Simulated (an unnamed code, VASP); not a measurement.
**Two plane-wave programs on AlGa2Sb3**

```
CELL_PARAMETERS angstrom
2.20259 -3.81572 -0.00012
-6.59391 -3.80808 -0.00447
-0.00536 -0.00334 -10.75758
ATOMIC_POSITIONS crystal
Al 0.49984 0.83340 0.58364
Al 0.99979 0.33326 0.58355
Ga 0.99995 0.99983 0.24968
Ga 0.50003 0.49994 0.24982
Ga 0.99998 0.66651 0.91697
Ga 0.50037 0.16665 0.91710
Sb 0.00034 0.00000 0.00001
Sb 0.50004 0.50011 0.00010
Sb 0.49995 0.83341 0.33304
Sb 0.00001 0.33331 0.33298
Sb 0.99984 0.66675 0.66650
Sb 0.49985 0.16683 0.66663
```

Change from the starting cell: cell x2, atoms moved at random (sigma 0.1 Å) and cell strained at random (1.5 %), then relaxed without symmetry.

Alike in both runs: functional PBE; k mesh 6 × 4 × 2; occupations gaussian, width 0.2 eV; no spin polarisation.

The unnamed code relaxed the structure, and its values are those at the end. VASP's run is a single point on that final structure, the one shown.

|  | VASP | unnamed code |
| --- | --- | --- |
| version | VASP 6.6.1 | unnamed code |
| potentials or method | VASP PAW PBE potentials, release 64 (Al, Ga_d, Sb) | scalar-relativistic, plane waves, PAW |
| plane-wave cutoff (eV) | 520 | 420 |
| valence electrons in the cell | 88 | 148 |

|  | VASP | unnamed code | unnamed code less VASP |
| --- | --- | --- | --- |
| gap on the k mesh at the Fermi level (eV) | none | none | - |
| pressure (GPa) | 0.1 | 0.0 | -0.09 |
| rms of the force components (eV/Å) | 0.004 | 0.003 | -0.0011 |

A gap of «none» marks a metal or a gap that the smearing closes. With one functional, cell and mesh, what is left measures potentials, basis and numerics. VASP's potentials hold 88 valence electrons a cell and the unnamed code's 148, so a difference there can come from the potentials and not from the codes.

Neither program's run includes spin-orbit coupling.

Cost of the runs:

- unnamed code: 134 s of wall time on 4 threads of an Arm Neoverse V2, started by `dft run input.yaml --threads 4 --pin off --max-ram 8192MiB --backend cpu --events-out ev --progress --plain --runs-dir out`.

Each time is that of a single run on a host shared with other jobs, which can slow it. The unnamed code's time covers its whole relaxation, of 5 steps. The unnamed code was a development build. These times show the scale of the cost.
